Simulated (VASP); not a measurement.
The system is MnO.

```
CELL_PARAMETERS angstrom
0.00000 2.22200 2.22200
2.22200 0.00000 2.22200
2.22200 2.22200 0.00000
ATOMIC_POSITIONS crystal
Mn 0.00000 0.00000 0.00000
O 0.50000 0.50000 0.50000
```

Base run:

```yaml
Program: VASP 6.6.1
Functional: PBE
Potentials_or_basis: VASP PAW PBE potentials, release 64 (Mn_pv, O)
Cutoff: 600 eV
k_mesh: 7 × 7 × 7
Occupations: gaussian, width 0.05 eV
Spin: collinear spin, ferromagnetic start
Starting_moments: "[5.0, 0.0] μB"
```

Its results: pressure -1.0 GPa; site moments Mn +4.30; O +0.19 μB.

Question: After a change of settings the same cell gave: pressure 5.1 GPa; site moments Mn +4.49; O +0.24 μB. Which change was it?
A. moments at the start from [5.0, 0.0] to [2.5, 0.0]; fixed moment from none to 2.5 μB
B. fixed moment from none to 5 μB
C. moments at the start from [5.0, 0.0] to [1.25, 0.0]; fixed moment from none to 1.25 μB

Answer: B.

Caveats: a cell with one magnetic atom can't hold antiferromagnetic order, which such compounds often take; the cell stands under pressure (at least some runs); the total moment is fixed, so each spin has its own Fermi level and the state may be an excited one (at least some runs).

Time and hardware: 5 timed runs behind this (PBE single point; inputs of 2 atoms) took 14 to 36 s of wall time each (median 33 s), on one MPI rank of Intel Xeon 8481C. Launch command: `mpirun -np 1 vasp_std > vasp.out`. The hosts were shared with other jobs, which can slow a run.
